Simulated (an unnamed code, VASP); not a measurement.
One calculation of TiO2, two programs

```xyz
6
Lattice="-1.8802 1.8802 4.8020 1.8802 -1.8802 4.8020 1.8802 1.8802 -4.8020" Properties=species:S:1:pos:R:3 pbc="T T T"
Ti    0.0000    1.8802    2.4010
Ti    0.0000    0.0000    0.0000
O     0.0000    1.8802    0.4184
O     0.0000    0.0000    7.6214
O     0.0000    0.0000    1.9826
O     0.0000    1.8802    4.3836
```

Alike in both runs: task single point; functional PBE; k mesh 8 × 8 × 8; no spin polarisation.

|  | VASP | unnamed code |
| --- | --- | --- |
| version | VASP 6.6.1 | unnamed code |
| potentials or method | VASP PAW PBE potentials, release 64 (Ti_sv, O) | plane waves, PAW |
| plane-wave cutoff (eV) | 520 | 420 |
| occupations | gaussian, width 0.01 eV | fixed |
| valence electrons in the cell | 48 | 48 |

The unnamed code gave:

* gap on the k mesh at the Fermi level (eV): 2.23
* pressure (GPa): 6.7
* traceless stress, the component that is largest in VASP (GPa): 0.21
* rms of the force components (eV/Å): 0.079

**Question.** Estimate VASP's values.

**Answer.** gap on the k mesh at the Fermi level (eV): 2.21; pressure (GPa): 7.4; traceless stress, the component that is largest in VASP (GPa): 0.25; rms of the force components (eV/Å): 0.088.

Atom by atom the forces differ by 0.009 eV/Å (rms over components).

Cost of the runs:

|  | VASP | unnamed code |
| --- | --- | --- |
| wall time | not given | 3.7 s |
| run on | 1 core | 2 threads |
| processor | Intel Xeon 6975P-C (Granite Rapids) | Arm Neoverse V1 |
| launch command | `mpirun -np 1 vasp_std > vasp.out` | `dft run input.yaml --threads 2 --pin off --max-ram 3686MiB --backend cpu --events-out ev --progress --plain --runs-dir out` |

Each run was timed once on a shared host, so it is rough. A time includes anything else that the run computed. The unnamed code was a development build. These times show the scale of the cost.
